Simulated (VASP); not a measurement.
Set up this calculation in VASP 6.6.1, as the native input.

| Quantity | Value |
| --- | --- |
| Task | single point |
| Functional | PBE |
| Potentials or basis | VASP PAW PBE potentials, release 64 (Al, Ni, Pt) |
| Cutoff | 520 eV |
| k mesh | 8 × 8 × 4 |
| Occupations | gaussian, width 0.1 eV |
| Spin | no spin polarisation |
| Dipole correction | no |
| Further INCAR settings | ALGO = Fast; EDIFF = 1e-06; NBANDS = 51 |

The structure of Al6NiPt5 lies in POSCAR:

```
Al6NiPt5
1.0
    4.1865214630      0.0000000000      0.0000000000
    0.0000000000      4.1865214630      0.0000000000
    0.0000000000      0.0000000000      9.9033632570
Al Ni Pt
6 1 5
Direct
    0.5000000000      0.0000000000      0.0000000000
    0.5000000000      0.0000000000      0.3433735695
    0.5000000000      0.0000000000      0.6566264305
    0.0000000000      0.5000000000      0.0000000000
    0.0000000000      0.5000000000      0.3433735695
    0.0000000000      0.5000000000      0.6566264305
    0.0000000000      0.0000000000      0.5000000000
    0.5000000000      0.5000000000      0.1526464923
    0.5000000000      0.5000000000      0.5000000000
    0.5000000000      0.5000000000      0.8473535077
    0.0000000000      0.0000000000      0.1939050951
    0.0000000000      0.0000000000      0.8060949049
```

The input as run:

INCAR

```
SYSTEM = Al6NiPt5
PREC = Accurate
ENCUT = 520
EDIFF = 1E-6
ISMEAR = 0
SIGMA = 0.1
LREAL = .FALSE.
LASPH = .TRUE.
NELM = 100
ALGO = Fast
ISIF = 2
LWAVE = .FALSE.
LCHARG = .FALSE.
GGA = PE
NBANDS = 51
```

KPOINTS

```
regular mesh
0
G
  8 8 4
  0 0 0
```

Potentials or basis: VASP PAW PBE potentials, release 64 (Al, Ni, Pt).

Launch:

```console
$ cat potpaw_PBE.64/Al/POTCAR potpaw_PBE.64/Ni/POTCAR potpaw_PBE.64/Pt/POTCAR > POTCAR
$ mpirun -np 1 vasp_std > vasp.out
```

Results of the run:

```
Pressure               : -0.1 GPa
Largest force          : 0.006 eV/Å
Band gap on the k mesh : zero (bands 39 and 40 overlap by 2.31 eV)
```

Caveat: spin-orbit coupling is left out, which moves the levels of the heavy elements.

Run time: 8.1 min on 1 thread of Intel(R) Xeon(R) Platinum 8488C (Sapphire Rapids), on a shared host, peak memory 0.49 GiB.
